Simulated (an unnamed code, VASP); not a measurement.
# Al in VASP and in the unnamed code

```xyz
6
Lattice="1.9914 -1.9914 0.0000 1.9914 0.0000 -1.9914 11.4296 11.4296 11.4296" Properties=species:S:1:pos:R:3 pbc="T T T"
Al    3.3188   -0.6639   -0.6639
Al    7.3015    7.3015    7.3015
Al    3.3188    1.3274    1.3274
Al    7.3015    3.3188    3.3188
Al    3.3188    3.3188    3.3188
Al    7.3015    5.3102    5.3102
```

Alike in both runs: task single point; functional PBE; dispersion D3(BJ); k mesh 24 × 24 × 5; occupations gaussian, width 0.15 eV; no spin polarisation.

|  | VASP | unnamed code |
| --- | --- | --- |
| version | VASP 6.6.1 | unnamed code |
| potentials or method | VASP PAW PBE potentials, release 64 (Al) | scalar-relativistic, plane waves, PAW |
| plane-wave cutoff (eV) | 520 | 420 |
| valence electrons in the cell | 18 | 18 |

The unnamed code gave:

| Quantity | Value |
| --- | --- |
| gap on the k mesh at the Fermi level (eV) | none |
| rms of the force components (eV/Å) | 0.063 |

Question: What did VASP give for the same quantities?

Answer: gap on the k mesh at the Fermi level (eV): none; rms of the force components (eV/Å): 0.064.

Atom by atom the forces differ by 0.000 eV/Å (rms over components). A gap of «none» marks a metal or a gap that the smearing closes.

How long it took:

|  | VASP | unnamed code |
| --- | --- | --- |
| wall time | not given | 8.1 s |
| run on | 1 core | 2 threads |
| processor | AMD EPYC 7R13 | Intel Xeon 6975P-C (Granite Rapids) |
| launch command | `mpirun -np 1 vasp_std > vasp.out` | `dft run input.yaml --threads 2 --pin off --max-ram 5120MiB --backend cpu --events-out ev --progress --plain --runs-dir out` |

Each run was timed once on a shared host, so it is rough. A run may also have computed things that aren't shown. The unnamed code was a development build. These times show the scale of the cost.
